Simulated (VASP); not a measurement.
# Ga2CuAs2 in VASP: single point with PBE+D3(BJ)

Aim: the single point of Ga2CuAs2 with PBE+D3(BJ).

All numbers are computed with VASP 6.6.1; they aren't measurements. Logs are shortened: lines on timing, memory, paths and dates and some standing lists are left out, and cuts for length are marked.

**1. The cell of the first run**

The cell holds a slab with vacuum, 5 atoms: a = 4.014 Å, b = 4.014 Å, c = 21.670 Å, α = 90.00°, β = 90.00°, γ = 90.00°.

**2. Single point, PBE+D3(BJ), collinear spin**

Contents of INCAR:

```
SYSTEM = Ga2CuAs2
ALGO = Normal
DIPOL = 0.5 0.5 0.329
EDIFF = 1E-7
ENCUT = 520
GGA = PE
IDIPOL = 3
ISIF = 2
ISMEAR = 0
ISPIN = 2
IVDW = 12
LASPH = .TRUE.
LCHARG = .TRUE.
LDIPOL = .TRUE.
LELF = .TRUE.
LMAXMIX = 4
LORBIT = 11
LREAL = .FALSE.
LVACPOTAV = .TRUE.
LVHAR = .TRUE.
LWAVE = .FALSE.
MAGMOM = 0 0 0 0 1
NBANDS = 36
NELM = 150
PREC = Accurate
SIGMA = 0.05
```

Contents of KPOINTS:

```
k-points
0
G
  7 7 1
  0 0 0
```

Contents of POSCAR:

```
Ga2CuAs2
1.0
    4.0137031117      0.0000000000      0.0000000000
    0.0000000000      4.0137031117      0.0000000000
    0.0000000000      0.0000000000     21.6700524369
As Ga Cu
2 2 1
Direct
    0.0000000000      0.5000000000      0.1845865400
    0.5000000000      0.0000000000      0.3212717630
    0.5000000000      0.5000000000      0.2500713074
    0.0000000000      0.0000000000      0.3862497546
    0.5000000000      0.5000000000      0.5016163421
```

Potentials or basis: VASP PAW PBE potentials, release 64 (As, Ga_d, Cu).

Started as:

```console
> cat potpaw_PBE.64/As/POTCAR potpaw_PBE.64/Ga_d/POTCAR potpaw_PBE.64/Cu/POTCAR > POTCAR
> mpirun -np 1 vasp_std > vasp.out
```

OUTCAR:

```text
SYSTEM = Ga2CuAs2
   EDIFF = 1E-7
   ENCUT = 520
   GGA = PE
   ISIF = 2
   ISMEAR = 0
   ISPIN = 2
   IVDW = 12
   LASPH = .TRUE.
   LORBIT = 11
   LREAL = .FALSE.
   NELM = 150
   PREC = Accurate
 IVDW          = 12

 ion  position               nearest neighbor table
   1  0.000  0.500  0.185-   3 2.46   3 2.46
   2  0.500  0.000  0.321-   4 2.45   4 2.45   3 2.53   3 2.53
   3  0.500  0.500  0.250-   1 2.46   1 2.46   2 2.53   2 2.53
   4  0.000  0.000  0.386-   2 2.45   2 2.45
   5  0.500  0.500  0.502-

  LATTYP: Found a simple tetragonal cell.
 ALAT       =     4.0137031117
 C/A-ratio  =     5.3990172750

  Lattice vectors:

 A1 = (   4.0137031117,   0.0000000000,   0.0000000000)
 A2 = (   0.0000000000,   4.0137031117,   0.0000000000)
 A3 = (   0.0000000000,   0.0000000000,  21.6700524369)

Analysis of symmetry for initial positions (statically):
=====================================================================
 Subroutine PRICEL returns:
 Original cell was already a primitive cell.

 Routine SETGRP: Setting up the symmetry group for a
 simple tetragonal supercell.

 Subroutine GETGRP returns: Found  4 space group operations
 (whereof  4 operations were pure point group operations)
 out of a pool of 16 trial point group operations.

The static configuration has the point symmetry C_2v.

Analysis of symmetry for dynamics (positions and initial velocities):
=====================================================================
 Subroutine PRICEL returns:
 Original cell was already a primitive cell.

 Routine SETGRP: Setting up the symmetry group for a
 simple tetragonal supercell.

 Subroutine GETGRP returns: Found  4 space group operations
 (whereof  4 operations were pure point group operations)
 out of a pool of 16 trial point group operations.

The dynamic configuration has the point symmetry C_2v.

Analysis of structural, dynamic, and magnetic symmetry:
=====================================================================
 Subroutine PRICEL returns:
 Original cell was already a primitive cell.

 Routine SETGRP: Setting up the symmetry group for a
 simple tetragonal supercell.

 Subroutine GETGRP returns: Found  4 space group operations
 (whereof  4 operations were pure point group operations)
 out of a pool of 16 trial point group operations.

The overall configuration has the point symmetry C_2v.

 Subroutine INISYM returns: Found  4 space group operations
 (whereof  4 operations are pure point group operations),
 and found     1 'primitive' translations

----------------------------------------------------------------------------------------

                                     Primitive cell

  volume of cell :     349.1005

  direct lattice vectors                    reciprocal lattice vectors
     4.013703112  0.000000000  0.000000000     0.249146479  0.000000000  0.000000000
     0.000000000  4.013703112  0.000000000     0.000000000  0.249146479  0.000000000
     0.000000000  0.000000000 21.670052437     0.000000000  0.000000000  0.046146635

  length of vectors
     4.013703112  4.013703112 21.670052437     0.249146479  0.249146479  0.046146635

  position of ions in fractional coordinates (direct lattice)
     0.000000000  0.500000000  0.184586540
     0.500000000  0.000000000  0.321271763
     0.500000000  0.500000000  0.250071307
     0.000000000  0.000000000  0.386249755
     0.500000000  0.500000000  0.501616342

  ion indices of the primitive-cell ions
   primitive index   ion index
                 1           1
                 2           2
                 3           3
                 4           4
                 5           5

----------------------------------------------------------------------------------------

 KPOINTS: k-points

Automatic generation of k-mesh.
 Grid dimensions read from file:
 generate k-points for:    7    7    1

 Generating k-lattice:

  Cartesian coordinates                     Fractional coordinates (reciprocal lattice)
     0.035592354  0.000000000  0.000000000     0.142857143  0.000000000  0.000000000
     0.000000000  0.035592354  0.000000000     0.000000000  0.142857143  0.000000000
     0.000000000  0.000000000  0.046146635     0.000000000  0.000000000  1.000000000

  Length of vectors
     0.035592354  0.035592354  0.046146635

  Shift w.r.t. Gamma in fractional coordinates (k-lattice)
     0.000000000  0.000000000  0.000000000

 Subroutine IBZKPT returns following result:
 ===========================================

 Found     16 irreducible k-points:

 Following reciprocal coordinates:
            Coordinates               Weight
  0.000000  0.000000  0.000000      1.000000
  0.142857  0.000000  0.000000      2.000000
  0.000000  0.142857  0.000000      2.000000
  0.285714  0.000000  0.000000      2.000000
  0.000000  0.285714  0.000000      2.000000
  0.428571  0.000000  0.000000      2.000000
[... 8 lines left out ...]
 -0.285714  0.428571  0.000000      4.000000
  0.428571  0.428571  0.000000      4.000000
   k-points           NKPTS =     16   k-points in BZ     NKDIM =     16   number of bands    NBANDS=     36
   number of dos      NEDOS =    301   number of ions     NIONS =      5
   total plane-waves  NPLWV = 145800
   dimension x,y,z NGX =    30 NGY =   30 NGZ =  162
   dimension x,y,z NGXF=    60 NGYF=   60 NGZF=  324
   ions per type =               2   2   1
   NGX,Y,Z   is equivalent  to a cutoff of  12.43, 12.43, 12.43 a.u.
   NGXF,Y,Z  is equivalent  to a cutoff of  24.85, 24.85, 24.86 a.u.
 SYSTEM =  Ga2CuAs2
   PREC   = accura    normal or accurate (medium, high low for compatibility)
   ISTART =      0    job   : 0-new  1-cont  2-samecut
   ICHARG =      2    charge: 1-file 2-atom 10-const
   ISPIN  =      2    spin polarized calculation?
   LNONCOLLINEAR =      F non collinear calculations
   LSORBIT =      F    spin-orbit coupling
   LASPH  =      T    aspherical Exc in radial PAW
   ENCUT  =  520.0 eV  38.22 Ry    6.18 a.u.   7.46  7.46 40.29*2*pi/ulx,y,z
   NELM   =    150;   NELMIN=  2; NELMDL= -5     # of ELM steps
   EDIFF  = 0.1E-06   stopping-criterion for ELM
   LREAL  =      F    real-space projection
   EDIFFG = 0.1E-05   stopping-criterion for IOM
   NSW    =      0    number of steps for IOM
   IBRION =     -1    ionic relax: 0-MD 1-quasi-New 2-CG
   NFREE  =      0    steps in history (QN), initial steepest desc. (CG)
   ISIF   =      2    stress and relaxation
   ISYM   =      2    0-nonsym 1-usesym 2-fastsym
   POTIM  = 0.5000    time-step for ionic-motion
   TEBEG  =    0.0;   TEEND  =   0.0 temperature during run
   PSTRESS=    0.0 pullay stress
   NELECT =      47.0000    total number of electrons
   NUPDOWN=      -1.0000    fix difference up-down
   EMIN   =  10.00;   EMAX   =-10.00  energy-range for DOS
   EFERMI =   0.00;   METHOD = LEGACY
   ISMEAR =     0;   SIGMA  =   0.05  broadening in eV -4-tet -1-fermi 0-gaus
   EFERMI_NEDOS =   21; number of points for ismear=-14 and -15
   IALGO  =     38    algorithm
   IMIX   =      4    mixing-type and parameters
     AMIX     =   0.40;   BMIX     =  1.00
     AMIX_MAG =   1.60;   BMIX_MAG =  1.00
  volume/ion in A,a.u.               =      69.82       471.17
  Fermi-wavevector in a.u.,A,eV,Ry     =   0.839055  1.585585  9.578691  0.704014
  Thomas-Fermi vector in A             =   1.953211
   LORBIT       =     11    0 simple, 1 ext, 2 COOP (PROOUT), +10 PAW based schemes
   GGA     = PE    functional components
   LHFCALC =     F    Hartree Fock is set to
   AEXX    =    0.0000 exact exchange contribution
   IVDW    =    12    specifies the selected vdW correction
   LEPSILON=     F    determine dielectric tensor
   LRPA    =     F    only Hartree local field effects (RPA)
 spin polarized calculation
 Gauss-broadening in eV      SIGMA  =   0.05
  energy-cutoff  :      520.00
  volume of cell :      349.10
 maximum number of plane-waves:      9449
 NGX is ok and might be reduce to    30

 dipolmoment           0.000000      0.000000      0.158284 electrons x Angstroem

 number of electron      47.0000013 magnetization       0.0001567

 dipolmoment           0.000000      0.000000     -0.105269 electrons x Angstroem

 Free energy of the ion-electron system (eV)
  ---------------------------------------------------
  ext. energy  EPLUGINS =         0.00000000
  ---------------------------------------------------
  free energy    TOTEN  =       -15.20848334 eV

  energy without entropy =      -15.20379958  energy(sigma->0) =      -15.20614146

 E-fermi :  -2.3273     XC(G=0):  -4.1190

 val. band max:       -2.3463187179   @ k =   0.4286   0.2857   0.0000
 cond. band min:      -2.3230334027   @ k =   0.4286   0.4286   0.0000
 fundamental gap:      0.0232853152
 Fermi energy:        -2.3273258942

 spin component 1

 k-point     1 :       0.0000    0.0000    0.0000
  band No.  band energies     occupation
      1     -17.2887      1.00000
      2     -17.2238      1.00000
      3     -17.1813      1.00000
      4     -17.1766      1.00000
      5     -17.1575      1.00000
      6     -16.6515      1.00000
[... 27 lines left out ...]
     34       3.8457      0.00000
     35       4.6349      0.00000

 k-point     2 :       0.1429    0.0000    0.0000
  band No.  band energies     occupation
      1     -17.2849      1.00000
      2     -17.2234      1.00000
      3     -17.1948      1.00000
      4     -17.1782      1.00000
      5     -17.1476      1.00000
      6     -16.6482      1.00000
[... 27 lines left out ...]
     34       3.8654      0.00000
     35       4.3078      0.00000
[... 492 lines left out ...]
     34       4.2927      0.00000
     35       4.5953      0.00000

 k-point    16 :       0.4286    0.4286    0.0000
  band No.  band energies     occupation
      1     -17.2520      1.00000
      2     -17.2361      1.00000
      3     -17.2272      1.00000
      4     -17.1910      1.00000
      5     -17.1208      1.00000
      6     -16.6654      1.00000
[... 27 lines left out ...]
     34       4.4708      0.00000
     35       5.0551      0.00000
 Fermi energy:        -2.3273258942

 spin component 2

 k-point     1 :       0.0000    0.0000    0.0000
  band No.  band energies     occupation
      1     -17.2887      1.00000
      2     -17.2238      1.00000
      3     -17.1813      1.00000
      4     -17.1766      1.00000
      5     -17.1575      1.00000
      6     -16.6515      1.00000
[... 27 lines left out ...]
     34       3.8291      0.00000
     35       4.6140      0.00000

 k-point     2 :       0.1429    0.0000    0.0000
  band No.  band energies     occupation
      1     -17.2848      1.00000
      2     -17.2234      1.00000
      3     -17.1948      1.00000
      4     -17.1782      1.00000
      5     -17.1476      1.00000
      6     -16.6482      1.00000
[... 27 lines left out ...]
     34       3.8604      0.00000
     35       4.3037      0.00000
[... 492 lines left out ...]
     34       4.2925      0.00000
     35       4.5856      0.00000

 k-point    16 :       0.4286    0.4286    0.0000
  band No.  band energies     occupation
      1     -17.2520      1.00000
      2     -17.2361      1.00000
      3     -17.2272      1.00000
      4     -17.1910      1.00000
      5     -17.1208      1.00000
      6     -16.6654      1.00000
[... 27 lines left out ...]
     34       4.4706      0.00000
     35       5.0532      0.00000
 [bands above 35 left out]

------------------------ aborting loop because EDIFF is reached ----------------------------------------

 Edisp (eV)   -1.14261

 E8    (eV) :    -0.5278

  FORCE on cell =-STRESS in cart. coord.  units (eV):
  Direction    XX          YY          ZZ          XY          YZ          ZX
  --------------------------------------------------------------------------------------
  -------------------------------------------------------------------------------------
  Total      -3.11609    -4.54495    -2.60605     0.00000     0.00000     0.00000
  in kB     -14.30112   -20.85882   -11.96032     0.00000     0.00000     0.00000
  external pressure =      -15.71 kB  Pullay stress =        0.00 kB

 VOLUME and BASIS-vectors are now :
 -----------------------------------------------------------------------------
  energy-cutoff  :      520.00
  volume of cell :      349.10
      direct lattice vectors                 reciprocal lattice vectors
     4.013703112  0.000000000  0.000000000     0.249146479  0.000000000  0.000000000
     0.000000000  4.013703112  0.000000000     0.000000000  0.249146479  0.000000000
     0.000000000  0.000000000 21.670052437     0.000000000  0.000000000  0.046146635

 POSITION                                       TOTAL-FORCE (eV/Angst)
 -----------------------------------------------------------------------------------
      0.00000      2.00685      4.00000         0.000000      0.000000      0.212539
      2.00685      0.00000      6.96198         0.000000      0.000000     -0.057331
      2.00685      2.00685      5.41906         0.000000      0.000000     -0.076292
      0.00000      0.00000      8.37005         0.000000      0.000000      0.709320
      2.00685      2.00685     10.87005         0.000000      0.000000     -0.788236
 -----------------------------------------------------------------------------------
    total drift:                                0.000000      0.000000      0.000240

  FREE ENERGIE OF THE ION-ELECTRON SYSTEM (eV)
  ---------------------------------------------------
  free  energy   TOTEN  =       -16.3510954272 eV

  energy  without entropy=      -16.3464116692  energy(sigma->0) =      -16.34875355

 vacuum level on the upper side and lower side of the slab         2.163         3.346

 total charge

# of ion       s       p       d       tot
------------------------------------------
    1        1.289   1.354   0.018   2.661
    2        1.242   1.514   0.031   2.787
    3        0.907   0.741   9.981  11.629
    4        1.004   0.523   9.952  11.479
    5        0.330   0.019   9.357   9.706
--------------------------------------------------
tot          4.771   4.151  29.339  38.261

 magnetization (x)

# of ion       s       p       d       tot
------------------------------------------
    1        0.000   0.000   0.000   0.000
    2        0.000   0.000   0.000   0.000
    3       -0.000  -0.000   0.000  -0.000
    4        0.000   0.000   0.000   0.000
    5       -0.000   0.000   0.000   0.000
--------------------------------------------------
tot          0.000   0.000   0.000   0.000
```

It took 17 min on 1 thread of Intel Xeon 8481C, shared host; peak memory 0.69 GiB.

What came out:

| Item | Value |
| --- | --- |
| Free energy | -16.3511 eV |
| Largest force | 0.788 eV/Å |
| Net moment | 0.00 μB per cell |
| Valence electrons inside the program's atomic spheres | As 2.66, 2.79; Ga 11.63, 11.48; Cu 9.71 |
| Dispersion energy per atom | -0.229 eV |

Forces on the atoms (eV/Å):
```
As   0.000  0.000  0.213
As   0.000  0.000 -0.057
Ga   0.000  0.000 -0.076
Ga   0.000  0.000  0.709
Cu   0.000  0.000 -0.788
```
